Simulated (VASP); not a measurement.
Runs of VASP 6.6.1 on Zn2SiN2. The structure is that of space group P6/mmm (No. 191), or close to it. The cells are those of the table. The cell was generated, and may not be a known phase.

| task | spin | cell | k mesh | gap on the mesh (eV) | pressure (GPa) | relaxed volume (Å³/atom) |
| --- | --- | --- | --- | --- | --- | --- |
| single point | off | a = 5.092, b = 5.092, c = 3.546 Å, angles 90.0, 90.0, 120.0°, 5 atoms | 12 × 12 × 10 | none | 0.6 | - |
| single point | off | a = 4.105, b = 4.105, c = 4.804 Å, angles 90.0, 90.0, 120.0°, 5 atoms | 6 × 6 × 4 | none | 2.0 | - |
| single point | off | a = 5.013, b = 5.013, c = 3.578 Å, angles 90.0, 90.0, 120.0°, 5 atoms | 6 × 6 × 4 | none | 0.8 | - |
| relaxation of cell and atoms | off | relaxed from a = 5.013, b = 5.013, c = 3.578 Å, angles 90.0, 90.0, 120.0°, 5 atoms | 6 × 6 × 6 | none | -0.1 | (a) |
| single point | off | a = 5.090, b = 5.090, c = 3.547 Å, angles 90.0, 90.0, 120.0°, 5 atoms | 6 × 6 × 6 | none | 0.6 | - |
| relaxation of cell and atoms | off | relaxed from a = 4.105, b = 4.105, c = 4.804 Å, angles 90.0, 90.0, 120.0°, 5 atoms | 6 × 6 × 4 | none | 0.0 | 15.41 |
| single point | collinear, ferromagnetic start | a = 4.105, b = 4.105, c = 4.804 Å, angles 90.0, 90.0, 120.0°, 5 atoms | 6 × 6 × 4 | none | 2.0 | - |

Alike in all rows: level PBE; potentials or basis VASP PAW PBE potentials, release 64 (Zn, Si, N); cutoff (eV) 600; smearing gaussian 0.1 eV.

**Question.** Fill in the values left out.

**Answer.** (a) 15.93.

Caveats: some runs use coarse meshes; the stress differs along the axes, from -16 to 11 GPa (at least some runs); a cell axis changed by over 15 % at a fixed basis, so the end point is rough (at least some runs).

A gap of «none» marks levels without a gap at the run's occupations.

Wall-clock times with 5 atoms in the input: PBE single point (5 runs), 98 s to 8.3 min each; PBE cell relaxation (2 runs), 7.6 to 16 min each. They ran on one MPI rank of Intel Xeon 8259CL. Launch command: `mpirun -np 1 vasp_std > vasp.out`. This isn't a like-for-like benchmark. The hosts were shared with other jobs.
